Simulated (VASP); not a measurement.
# Pt2Cl (P6/mmm) in VASP: a series of runs

Runs on Pt2Cl. Level: PBE. Tasks: single point.

Everything below comes from runs of VASP 6.6.1. Logs are shortened: lines on timing, memory, paths and dates and some standing lists are left out, and cuts for length are marked.

### Step 1. The cell of the first run

It takes space group P6/mmm (No. 191, hexagonal). The conventional cell has a = 2.812 Å, b = 2.812 Å, c = 7.388 Å, α = 90.00°, β = 90.00°, γ = 120.00°. Pt (site symmetry 6mm) has 1 Cl at 2.43 Å and 7 Pt at 2.53 to 2.81 Å within 3.2 Å. Within 3.2 Å of Cl (site symmetry 6/mmm) lie 2 Pt at 2.43 Å and 6 Cl at 2.81 Å.

The cell was generated, and may not be a known phase.

### Step 2. Single point, PBE, collinear spin

INCAR

```
SYSTEM = Pt2Cl
ALGO     = Normal         ! electronic algorithm
EDIFF    = 1E-6           ! SCF threshold, eV
ENCUT    = 500            ! plane-wave cutoff, eV
GGA      = PE             ! functional
GGA_COMPAT= .FALSE.      
ISIF     = 2              ! what is computed and relaxed
ISMEAR   = 0              ! smearing method
ISPIN    = 2              ! spin polarisation
LASPH    = .TRUE.         ! aspherical terms in the spheres
LCHARG   = .TRUE.         ! write CHGCAR
LELF     = .TRUE.         ! ELF
LMAXMIX  = 4              ! l up to which the mixer works
LORBIT   = 11             ! projections on sites
LREAL    = .FALSE.        ! projectors in reciprocal space
LVHAR    = .TRUE.       
LWAVE    = .FALSE.        ! write WAVECAR
MAGMOM   = 1 1 0          ! initial moments
NBANDS   = 24             ! bands
NELM     = 200            ! most SCF steps
PREC     = Accurate       ! precision mode
SIGMA    = 0.1            ! smearing width, eV
```

KPOINTS

```
k-points
0
G
  6 6 4
  0 0 0
```

POSCAR

```
Pt2Cl
1.0
    2.8118458757      0.0000000000      0.0000000000
   -1.4059229378      2.4351299599      0.0000000000
    0.0000000000      0.0000000000      7.3881808978
Pt Cl
2 1
Direct
    0.0000000000      0.0000000000      0.3284575545
    0.0000000000      0.0000000000      0.6715424455
    0.0000000000      0.0000000000      0.0000000000
```

Potentials or basis: VASP PAW PBE potentials, release 64 (Pt, Cl).

On the command line:

```
> cat potpaw_PBE.64/Pt/POTCAR potpaw_PBE.64/Cl/POTCAR > POTCAR
> mpirun -np 1 vasp_std > vasp.out
```

OUTCAR:

```text
SYSTEM = Pt2Cl
   EDIFF = 1E-6
   ENCUT = 500
   GGA = PE
   ISIF = 2
   ISMEAR = 0
   ISPIN = 2
   LASPH = .TRUE.
   LORBIT = 11
   LREAL = .FALSE.
   NELM = 200
   PREC = Accurate

 ion  position               nearest neighbor table
   1  0.000  0.000  0.328-   3 2.43   2 2.53
   2  0.000  0.000  0.672-   3 2.43   1 2.53
   3  0.000  0.000  0.000-   1 2.43   2 2.43

  LATTYP: Found a hexagonal cell.
 ALAT       =     2.8118458757
 C/A-ratio  =     2.6275198657

  Lattice vectors:

 A1 = (   2.8118458757,   0.0000000000,   0.0000000000)
 A2 = (  -1.4059229378,   2.4351299599,   0.0000000000)
 A3 = (   0.0000000000,   0.0000000000,   7.3881808978)

Analysis of symmetry for initial positions (statically):
=====================================================================
 Subroutine PRICEL returns:
 Original cell was already a primitive cell.

 Routine SETGRP: Setting up the symmetry group for a
 hexagonal supercell.

 Subroutine GETGRP returns: Found 24 space group operations
 (whereof 24 operations were pure point group operations)
 out of a pool of 24 trial point group operations.

The static configuration has the point symmetry D_6h.

Analysis of symmetry for dynamics (positions and initial velocities):
=====================================================================
 Subroutine PRICEL returns:
 Original cell was already a primitive cell.

 Routine SETGRP: Setting up the symmetry group for a
 hexagonal supercell.

 Subroutine GETGRP returns: Found 24 space group operations
 (whereof 24 operations were pure point group operations)
 out of a pool of 24 trial point group operations.

The dynamic configuration has the point symmetry D_6h.

Analysis of structural, dynamic, and magnetic symmetry:
=====================================================================
 Subroutine PRICEL returns:
 Original cell was already a primitive cell.

 Routine SETGRP: Setting up the symmetry group for a
 hexagonal supercell.

 Subroutine GETGRP returns: Found 24 space group operations
 (whereof 24 operations were pure point group operations)
 out of a pool of 24 trial point group operations.

The overall configuration has the point symmetry D_6h.

 Subroutine INISYM returns: Found 24 space group operations
 (whereof 24 operations are pure point group operations),
 and found     1 'primitive' translations

----------------------------------------------------------------------------------------

                                     Primitive cell

  volume of cell :      50.5884

  direct lattice vectors                    reciprocal lattice vectors
     2.811845876  0.000000000  0.000000000     0.355638269  0.205327850  0.000000000
    -1.405922938  2.435129960  0.000000000     0.000000000  0.410655701  0.000000000
     0.000000000  0.000000000  7.388180898     0.000000000  0.000000000  0.135351315

  length of vectors
     2.811845876  2.811845876  7.388180898     0.410655701  0.410655701  0.135351315

  position of ions in fractional coordinates (direct lattice)
     0.000000000  0.000000000  0.328457554
     0.000000000  0.000000000  0.671542446
     0.000000000  0.000000000  0.000000000

  ion indices of the primitive-cell ions
   primitive index   ion index
                 1           1
                 2           2
                 3           3

----------------------------------------------------------------------------------------

 KPOINTS: k-points

Automatic generation of k-mesh.
 Grid dimensions read from file:
 generate k-points for:    6    6    4

 Generating k-lattice:

  Cartesian coordinates                     Fractional coordinates (reciprocal lattice)
     0.059273045  0.034221308  0.000000000     0.166666667 -0.000000000  0.000000000
     0.000000000  0.068442617  0.000000000     0.000000000  0.166666667  0.000000000
     0.000000000  0.000000000  0.033837829     0.000000000  0.000000000  0.250000000

  Length of vectors
     0.068442617  0.068442617  0.033837829

  Shift w.r.t. Gamma in fractional coordinates (k-lattice)
     0.000000000  0.000000000  0.000000000

 Subroutine IBZKPT returns following result:
 ===========================================

 Found     21 irreducible k-points:

 Following reciprocal coordinates:
            Coordinates               Weight
  0.000000  0.000000  0.000000      1.000000
  0.166667  0.000000  0.000000      6.000000
  0.333333 -0.000000  0.000000      6.000000
  0.500000  0.000000  0.000000      3.000000
  0.166667  0.166667  0.000000      6.000000
  0.333333  0.166667  0.000000     12.000000
[... 13 lines left out ...]
  0.333333  0.166667  0.500000     12.000000
  0.333333  0.333333  0.500000      2.000000
   k-points           NKPTS =     21   k-points in BZ     NKDIM =     21   number of bands    NBANDS=     24
   number of dos      NEDOS =    301   number of ions     NIONS =      3
   total plane-waves  NPLWV =  31104
   dimension x,y,z NGX =    24 NGY =   24 NGZ =   54
   dimension x,y,z NGXF=    48 NGYF=   48 NGZF=  108
   ions per type =               2   1
   NGX,Y,Z   is equivalent  to a cutoff of  14.19, 14.19, 12.15 a.u.
   NGXF,Y,Z  is equivalent  to a cutoff of  28.38, 28.38, 24.30 a.u.
 SYSTEM =  Pt2Cl
   PREC   = accura    normal or accurate (medium, high low for compatibility)
   ISTART =      0    job   : 0-new  1-cont  2-samecut
   ICHARG =      2    charge: 1-file 2-atom 10-const
   ISPIN  =      2    spin polarized calculation?
   LNONCOLLINEAR =      F non collinear calculations
   LSORBIT =      F    spin-orbit coupling
   LASPH  =      T    aspherical Exc in radial PAW
   ENCUT  =  500.0 eV  36.75 Ry    6.06 a.u.   5.13  5.13 13.47*2*pi/ulx,y,z
   NELM   =    200;   NELMIN=  2; NELMDL= -5     # of ELM steps
   EDIFF  = 0.1E-05   stopping-criterion for ELM
   LREAL  =      F    real-space projection
   EDIFFG = 0.1E-04   stopping-criterion for IOM
   NSW    =      0    number of steps for IOM
   IBRION =     -1    ionic relax: 0-MD 1-quasi-New 2-CG
   NFREE  =      0    steps in history (QN), initial steepest desc. (CG)
   ISIF   =      2    stress and relaxation
   ISYM   =      2    0-nonsym 1-usesym 2-fastsym
   POTIM  = 0.5000    time-step for ionic-motion
   TEBEG  =    0.0;   TEEND  =   0.0 temperature during run
   PSTRESS=    0.0 pullay stress
   NELECT =      27.0000    total number of electrons
   NUPDOWN=      -1.0000    fix difference up-down
   EMIN   =  10.00;   EMAX   =-10.00  energy-range for DOS
   EFERMI =   0.00;   METHOD = LEGACY
   ISMEAR =     0;   SIGMA  =   0.10  broadening in eV -4-tet -1-fermi 0-gaus
   EFERMI_NEDOS =   21; number of points for ismear=-14 and -15
   IALGO  =     38    algorithm
   IMIX   =      4    mixing-type and parameters
     AMIX     =   0.40;   BMIX     =  1.00
     AMIX_MAG =   1.60;   BMIX_MAG =  1.00
  volume/ion in A,a.u.               =      16.86       113.80
  Fermi-wavevector in a.u.,A,eV,Ry     =   1.327942  2.509446 23.992912  1.763429
  Thomas-Fermi vector in A             =   2.457216
   LORBIT       =     11    0 simple, 1 ext, 2 COOP (PROOUT), +10 PAW based schemes
   GGA     = PE    functional components
   LHFCALC =     F    Hartree Fock is set to
   AEXX    =    0.0000 exact exchange contribution
   IVDW    =     0    specifies the selected vdW correction
   LEPSILON=     F    determine dielectric tensor
   LRPA    =     F    only Hartree local field effects (RPA)
 spin polarized calculation
 Gauss-broadening in eV      SIGMA  =   0.10
  energy-cutoff  :      500.00
  volume of cell :       50.59
 maximum number of plane-waves:      1296
 NGX is ok and might be reduce to    24

 number of electron      27.0000002 magnetization       0.0007259

 number of electron      27.0000002 magnetization      -0.0000216

 Free energy of the ion-electron system (eV)
  ---------------------------------------------------
  ext. energy  EPLUGINS =         0.00000000
  ---------------------------------------------------
  free energy    TOTEN  =       -13.45693503 eV

  energy without entropy =      -13.44882537  energy(sigma->0) =      -13.45288020

 E-fermi :   7.8333     XC(G=0): -12.0510

 val. band max:        7.7059504910   @ k =   0.1667   0.1667   0.0000
 cond. band min:       7.8622287446   @ k =   0.3333   0.3333   0.5000
 fundamental gap:      0.1562782536
 Fermi energy:         7.8333003952

 spin component 1

 k-point     1 :       0.0000    0.0000    0.0000
  band No.  band energies     occupation
      1      -9.4679      1.00000
      2       0.3254      1.00000
      3       0.5380      1.00000
      4       2.2498      1.00000
      5       3.2487      1.00000
      6       5.1249      1.00000
[... 16 lines left out ...]
     23      25.1477      0.00000
     24      25.1850      0.00000
[... 516 lines left out ...]
      1      -6.9416      1.00000
      2       1.8216      1.00000
      3       2.4671      1.00000
      4       2.4671      1.00000
      5       3.8369      1.00000
      6       3.8369      1.00000
[... 16 lines left out ...]
     23      22.8398      0.00000
     24      22.8398      0.00000
 Fermi energy:         7.8333003952

 spin component 2

 k-point     1 :       0.0000    0.0000    0.0000
  band No.  band energies     occupation
      1      -9.4680      1.00000
      2       0.3254      1.00000
      3       0.5380      1.00000
      4       2.2498      1.00000
      5       3.2487      1.00000
      6       5.1249      1.00000
[... 16 lines left out ...]
     23      25.1476      0.00000
     24      25.1904      0.00000
[... 517 lines left out ...]
      2       1.8216      1.00000
      3       2.4671      1.00000
      4       2.4671      1.00000
      5       3.8370      1.00000
      6       3.8370      1.00000
[... 16 lines left out ...]
     23      22.8398      0.00000
     24      22.8398      0.00000

------------------------ aborting loop because EDIFF is reached ----------------------------------------

  FORCE on cell =-STRESS in cart. coord.  units (eV):
  Direction    XX          YY          ZZ          XY          YZ          ZX
  --------------------------------------------------------------------------------------
  -------------------------------------------------------------------------------------
  Total       -0.1949348     -0.1949348     -0.0455710     -0.0000000     -0.0000000      0.0000000
  in kB       -6.1737465     -6.1737465     -1.4432713     -0.0000000     -0.0000000      0.0000000
  external PRESSURE =      -4.5969214 kB  Pullay stress =       0.0000000 kB

 VOLUME and BASIS-vectors are now :
 -----------------------------------------------------------------------------
  energy-cutoff  :      500.00
  volume of cell :       50.59
      direct lattice vectors                 reciprocal lattice vectors
     2.811845876  0.000000000  0.000000000     0.355638269  0.205327850  0.000000000
    -1.405922938  2.435129960  0.000000000     0.000000000  0.410655701  0.000000000
     0.000000000  0.000000000  7.388180898     0.000000000  0.000000000  0.135351315

 POSITION                                       TOTAL-FORCE (eV/Angst)
 -----------------------------------------------------------------------------------
      0.00000      0.00000      2.42670         0.000000     -0.000000      0.262215
      0.00000      0.00000      4.96148         0.000000      0.000000     -0.262215
      0.00000      0.00000      0.00000        -0.000000     -0.000000      0.000000
 -----------------------------------------------------------------------------------
    total drift:                                0.000000     -0.000000      0.000000

  FREE ENERGIE OF THE ION-ELECTRON SYSTEM (eV)
  ---------------------------------------------------
  free  energy   TOTEN  =       -13.4569350322 eV

  energy  without entropy=      -13.4488253737  energy(sigma->0) =      -13.45288020

 total charge

# of ion       s       p       d       tot
------------------------------------------
    1        0.649   0.485   7.987   9.121
    2        0.649   0.485   7.987   9.121
    3        1.621   3.415   0.000   5.036
--------------------------------------------------
tot          2.920   4.385  15.974  23.279

 magnetization (x)

# of ion       s       p       d       tot
------------------------------------------
    1        0.000   0.000   0.000   0.000
    2        0.000   0.000   0.000   0.000
    3        0.000  -0.000   0.000  -0.000
--------------------------------------------------
tot          0.000   0.000   0.000   0.000
```

Wall time 37 s (1 thread of Intel Xeon 8481C, shared host); peak memory 0.22 GiB.

Results:

```yaml
Free_energy: -13.4569 eV
Pressure: -0.5 GPa
Largest_force: 0.262 eV/Å
Net_moment: 0.00 μB per cell
Valence_electrons_inside_the_program's_atomic_spheres: Pt 9.12; Cl 5.04
```

Forces in eV/Å, atoms in the order of the input:
```
Pt   0.000  0.000  0.262
Pt   0.000  0.000 -0.262
Cl   0.000  0.000  0.000
```

Stress tensor (GPa, compression positive):
```
-0.62  0.00  0.00
 0.00 -0.62  0.00
 0.00  0.00 -0.14
```

Caveat: the k points lie up to 0.43 Å⁻¹ apart; spin-orbit coupling is left out, which moves the levels of the heavy elements.

### Step 3. Single point, PBE (17.90 Å³/atom)

This run uses another cell than the first one, of 17.90 Å³/atom.

INCAR

```
SYSTEM = Pt2Cl
PREC     = Accurate       ! precision mode
ENCUT    = 500            ! plane-wave cutoff, eV
EDIFF    = 1E-6           ! SCF threshold, eV
ISMEAR   = 0              ! smearing method
SIGMA    = 0.1            ! smearing width, eV
LREAL    = .FALSE.        ! projectors in reciprocal space
LASPH    = .TRUE.         ! aspherical terms in the spheres
NELM     = 120            ! most SCF steps
ALGO     = Normal         ! electronic algorithm
ISIF     = 2              ! what is computed and relaxed
LWAVE    = .FALSE.        ! write WAVECAR
LCHARG   = .FALSE.        ! write CHGCAR
GGA      = PE             ! functional
NBANDS   = 20             ! bands
GGA_COMPAT= .FALSE.
```

KPOINTS

```
Automatic mesh
0
G
  12 12 6
  0 0 0
```

POSCAR

```
Pt2Cl
1.0
    2.8613006447      0.0000000000      0.0000000000
   -1.4306503224      2.4779590462      0.0000000000
    0.0000000000      0.0000000000      7.5727943713
Pt Cl
2 1
Direct
    0.0000000000      0.0000000000      0.3307895221
    0.0000000000      0.0000000000      0.6692104779
    0.0000000000      0.0000000000      0.0000000000
```

Potentials or basis: VASP PAW PBE potentials, release 64 (Pt, Cl).

On the command line:

```
> cat potpaw_PBE.64/Pt/POTCAR potpaw_PBE.64/Cl/POTCAR > POTCAR
> mpirun -np 1 vasp_std > vasp.out
```

Wall time 49 s (1 thread of Intel Xeon (Emerald Rapids), shared host); peak memory 0.22 GiB.

The run converged. Its results:

```yaml
Free_energy: -13.2873 eV
Pressure: -7.4 GPa
Largest_force: 0.015 eV/Å
Band_gap_on_the_k_mesh: zero (an odd number of electrons rules out a gap without spin polarisation)
```

Forces on the atoms (eV/Å):
```
Pt   0.000  0.000  0.015
Pt   0.000  0.000 -0.015
Cl   0.000  0.000  0.000
```

Stress tensor (GPa, compression positive):
```
-7.30  0.00  0.00
 0.00 -7.30  0.00
 0.00  0.00 -7.58
```

Levels at points of the mesh, in eV from the Fermi level:
| k point | band 10 | band 11 | band 12 | band 13 | band 14 | band 15 | band 16 | band 17 |
| --- | --- | --- | --- | --- | --- | --- | --- | --- |
| (0.00, 0.00, 0.00) | -1.71 | -1.71 | -0.37 | -0.37 | 0.54 | 0.54 | 2.72 | 3.97 |
| (0.50, 0.00, 0.00) | -0.83 | -0.72 | 0.27 | 0.39 | 1.59 | 1.74 | 3.51 | 4.37 |
| (0.00, 0.00, 0.50) | -1.57 | -1.57 | -0.76 | -0.76 | 0.02 | 0.81 | 0.81 | 6.20 |
| (0.50, 0.00, 0.50) | -1.30 | -0.07 | 0.04 | 0.27 | 0.39 | 0.86 | 4.16 | 4.40 |

Caveat: the cell stands under tension; spin-orbit coupling is left out, which moves the levels of the heavy elements.

(Part 1 of 2 ends here.)

The gap in the log of VASP goes by the Fermi energy; the results here count the filled bands.